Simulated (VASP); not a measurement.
Input of a VASP 6.6.1 run:

The input INCAR:

```
SYSTEM = NbAgCl3
PREC = Accurate
ENCUT = 500
EDIFF = 1E-6
ISMEAR = 0
SIGMA = 0.1
LREAL = .False.
LASPH = .True.
NELM = 120
ALGO = Normal
ISIF = 2
LWAVE = .False.
LCHARG = .False.
GGA = PE
NBANDS = 56
GGA_COMPAT = .False.
```

The input KPOINTS:

```
Automatic mesh
0
Gamma
  3 3 4
  0 0 0
```

File POSCAR:

```
NbAgCl3
1.0
    6.7730535459      0.0000000000      0.0000000000
   -3.3865267729      5.8656364319      0.0000000000
    0.0000000000      0.0000000000      5.7865697257
Nb Ag Cl
2 2 6
Direct
    0.3333333333      0.6666666667      0.7500000000
    0.6666666667      0.3333333333      0.2500000000
    0.0000000000      0.0000000000      0.5000000000
    0.0000000000      0.0000000000      0.0000000000
    0.1460000000      0.2919999999      0.2500000000
    0.8540000000      0.1460000000      0.7500000000
    0.8540000000      0.7080000001      0.7500000000
    0.1460000000      0.8540000000      0.2500000000
    0.7080000001      0.8540000000      0.2500000000
    0.2919999999      0.1460000000      0.7500000000
```

Potentials or basis: VASP PAW PBE potentials, release 64 (Nb_sv, Ag, Cl).

Launch:

```console
$ cat potpaw_PBE.64/Nb_sv/POTCAR potpaw_PBE.64/Ag/POTCAR potpaw_PBE.64/Cl/POTCAR > POTCAR
$ mpirun -np 1 vasp_std > vasp.out
```

Q: What does it give for the largest force?

A: 7.104 eV/Å.

Q: Estimate the band gap on the k mesh.

A: Zero (bands 45 and 46 overlap by 0.33 eV).

Q: Estimate the pressure.

A: 20.3 GPa.

Stress tensor (GPa, compression positive):
```
16.67  0.00  0.00
 0.00 16.67  0.00
 0.00  0.00 27.45
```

Caveat: the stress differs along the axes, from 17 to 27 GPa; forces of over 1 eV/Å act on the atoms, so gaps and moduli don't describe the material at rest.

Time and hardware: the PBE single point behind this (10 atoms in its input) took 3.3 min of wall time on one MPI rank of Intel Xeon 8481C. The host was shared with other jobs, which can slow a run.
